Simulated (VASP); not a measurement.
Runs of VASP 6.6.1 on GaP. The structure is that of space group F-43m (No. 216), or close to it. The cells are those of the table. 

```csv
cell,gap on the mesh (eV),pressure (GPa)
"a = 3.844 Å, angles 60.0°, 2 atoms",1.84,-0.1
"a = 3.765 Å, angles 60.0°, 2 atoms",1.71,(c)
"a = 3.919 Å, angles 60.0°, 2 atoms",1.85,(b)
"a = 3.956 Å, angles 60.0°, 2 atoms",(a),-6.5
```

Alike in all rows: task single point; level r2SCAN+rVV10; potentials or basis VASP PAW PBE potentials, release 64 (Ga_d, P); no spin polarisation; k mesh 8 × 8 × 8; cutoff (eV) 550; smearing gaussian 0.02 eV.

Problem. Fill in the values left out.

Solution. (a) 1.65; (b) -4.7; (c) 6.4.

Caveats: the PAW data sets were made with another functional, which shifts forces and pressure a little; the cell stands under tension (at least some runs); the cell stands under pressure (at least some runs).

A k mesh can miss the band edges, and the runs leave out spin-orbit coupling on Ga.

Timing: 4 timed runs behind this (inputs of 2 atoms) needed 91 s to 3 min of wall time each, on one MPI rank of Intel Xeon 8481C. Launch command: `mpirun -np 1 vasp_std > vasp.out`. The hosts were shared, so the times are rough.
